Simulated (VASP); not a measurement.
Runs of VASP 6.6.1 on Li. The structure is that of space group R-3m (No. 166), or close to it. The cells are those of the table. 

```csv
task,cell,cutoff (eV),gap on the mesh (eV),pressure (GPa),largest force (eV/Å)
electric field gradients,"a = 7.637 Å, angles 22.9°, 3 atoms",520,none,-,0.01
single point,"a = 7.771, b = 7.805, c = 7.814 Å, angles 23.0, 22.9, 23.0°, 3 atoms",520,none,-,0.01
electric field gradients,"a = 7.801 Å, angles 23.2°, 3 atoms",650,none,-0.9,0.01
electric field gradients,"a = 7.744 Å, angles 22.9°, 3 atoms",520,none,-,0.01
electric field gradients,"a = 7.823 Å, angles 22.9°, 3 atoms",520,none,-,0.01
single point,"a = 7.801 Å, angles 23.2°, 3 atoms",750,none,-0.9,0.01
single point,"a = 7.899 Å, angles 22.9°, 3 atoms",520,none,-,0.01
single point,"a = 7.789 Å, angles 22.5°, 3 atoms",750,none,-0.1,0.01
single point,"a = 7.744 Å, angles 22.9°, 3 atoms",520,none,-,0.01
single point,"a = 7.823 Å, angles 22.9°, 3 atoms",520,none,-,0.01
single point,"a = 7.637 Å, angles 22.9°, 3 atoms",520,none,-,0.01
single point,"a = 7.809 Å, angles 23.6°, 3 atoms",750,none,(a),0.01
```

Alike in all rows: level PBE; potentials or basis VASP PAW PBE potentials, release 64 (Li_sv); no spin polarisation; k mesh 12 × 12 × 12; smearing fermi-dirac 0.05 eV.

Estimate the missing entries.

(a) -1.3.

Caveats: the cutoff is under 1.25 times the usual one of these potentials, so pressure, stress and relaxed cells hold a basis-set (Pulay) error (at least some runs).

A gap of «none» marks levels without a gap at the run's occupations.

Timing: 12 timed runs behind this (inputs of 3 atoms) took 15 to 44 min of wall time each (median 19 min), on one MPI rank of Intel Xeon 8259CL or virtual AMD Turin. Launch command: `mpirun -np 1 vasp_std > vasp.out`. The hosts were shared with other jobs, which can slow a run.
